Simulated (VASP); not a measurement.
Here is a VASP 6.6.1 calculation.

INCAR

```
SYSTEM = Ti36O
PREC     = Accurate       ! precision mode
ENCUT    = 520            ! plane-wave cutoff, eV
EDIFF    = 1E-6           ! SCF threshold, eV
ISMEAR   = 1              ! smearing method
SIGMA    = 0.1            ! smearing width, eV
LREAL    = Auto         
LASPH    = .True.         ! aspherical terms in the spheres
NELM     = 60             ! most SCF steps
ALGO     = Normal         ! electronic algorithm
ISIF     = 2              ! what is computed and relaxed
LWAVE    = .False.        ! write WAVECAR
LCHARG   = .False.        ! write CHGCAR
GGA      = PE             ! functional
NBANDS   = 243            ! bands
LUSENCCL = .False.
```

File KPOINTS:

```
Automatic mesh
0
Gamma
  2 2 2
  0 0 0
```

File POSCAR:

```
Ti36O
1.0
    8.8180724721      0.0000000883      0.0000000000
   -4.4090363125      7.6366747291      0.0000000000
    0.0000000000      0.0000000000      9.2970418700
Ti O
36 1
Direct
    0.1085325739      0.2218426543      0.1248373321
    0.2223570176      0.1116346972      0.3698807803
    0.1111953930      0.2215969773      0.6305193727
    0.2208608923      0.1084001915      0.8764833228
    0.1108965875      0.5573226143      0.1254662616
    0.2212756361      0.4439763869      0.3707642541
    0.1088359356      0.5560730811      0.6279382731
    0.2214297826      0.4456362712      0.8751132426
    0.1094222137      0.8859061439      0.1259208958
    0.2211579863      0.7769700742      0.3744528877
    0.1102529851      0.8875393838      0.6274829925
    0.2221795685      0.7780612758      0.8748298253
    0.4464518181      0.2221481549      0.1251146607
    0.5560103684      0.1097881906      0.3733933329
    0.4436342018      0.2221371209      0.6304496911
    0.5570671012      0.1105816212      0.8750380586
    0.4446216303      0.5568980748      0.1255055833
    0.5557347543      0.4448071345      0.3707274604
    0.4443710286      0.5564376235      0.6298524174
    0.5569645782      0.4458765238      0.8751928858
    0.4434436412      0.8896476460      0.1253414939
    0.5563264940      0.7803831397      0.3720729803
    0.4457384123      0.8891536789      0.6269339840
    0.5562681815      0.7795036344      0.8758617063
    0.7774619317      0.2220019311      0.1261806637
    0.8867905404      0.1099292681      0.3732494186
    0.7775029457      0.2219984083      0.6264886349
    0.8860287653      0.1101707028      0.8749485254
    0.7793922848      0.5575601780      0.1251918709
    0.8892145085      0.4461682949      0.3735101539
    0.7800063464      0.5563021571      0.6281209370
    0.8882627499      0.4435985344      0.8759827151
    0.7788376602      0.8893362523      0.1254010556
    0.8888196101      0.7770746155      0.3744512995
    0.7759447816      0.8890268360      0.6265991904
    0.8890148607      0.7785977077      0.8746970218
    0.3332223865      0.3335730031      0.5003362839
```

Potentials or basis: VASP PAW PBE potentials, release 64 (Ti_sv, O).

Run with:

```sh
$ cat potpaw_PBE.64/Ti_sv/POTCAR potpaw_PBE.64/O/POTCAR > POTCAR
$ mpirun -np 1 vasp_std > vasp.out
```

Question: What does it give for the largest force?

Answer: 0.052 eV/Å.

Question: Predict the band gap on the k mesh.

Answer: Zero (bands 219 and 220 overlap by 0.16 eV).

Question: What does it give for the pressure?

Answer: 0.4 GPa.

Forces in eV/Å, atoms in the order of the input:
```
Ti  -0.003  0.005 -0.006
Ti   0.004 -0.032 -0.026
Ti  -0.040 -0.011  0.025
Ti   0.002 -0.002 -0.002
Ti  -0.010  0.001 -0.007
Ti  -0.040  0.023 -0.024
Ti   0.003  0.011 -0.001
Ti  -0.009 -0.004  0.003
Ti   0.003 -0.004  0.001
Ti   0.000 -0.001 -0.001
Ti   0.008 -0.013 -0.012
Ti  -0.007  0.010 -0.002
Ti  -0.002 -0.017  0.003
Ti   0.001  0.001  0.000
Ti   0.038 -0.018  0.021
Ti   0.005 -0.003 -0.002
Ti  -0.001 -0.005 -0.007
Ti   0.028  0.015 -0.023
Ti   0.020  0.027  0.031
Ti  -0.001  0.002  0.011
Ti   0.006 -0.008 -0.006
Ti   0.002  0.023  0.005
Ti  -0.005  0.008  0.001
Ti  -0.004  0.011 -0.007
Ti  -0.003  0.006  0.000
Ti  -0.012  0.002  0.005
Ti  -0.004 -0.004 -0.006
Ti  -0.004  0.002  0.000
Ti   0.012 -0.003  0.000
Ti   0.005  0.001  0.003
Ti   0.017  0.004  0.002
Ti  -0.005 -0.005  0.003
Ti  -0.012 -0.008  0.019
Ti   0.003 -0.014 -0.001
Ti   0.003  0.002  0.005
Ti  -0.003 -0.008 -0.010
O    0.002  0.006  0.002
```

Caveat: the k points lie up to 0.41 Å⁻¹ apart.

Cost: the PBE single point behind this (37 atoms in its input) took 8.4 min of wall time on one NVIDIA H100 GPU, with one MPI rank of Intel Xeon Platinum 8481C (Sapphire Rapids). The host and GPU were shared with other jobs.
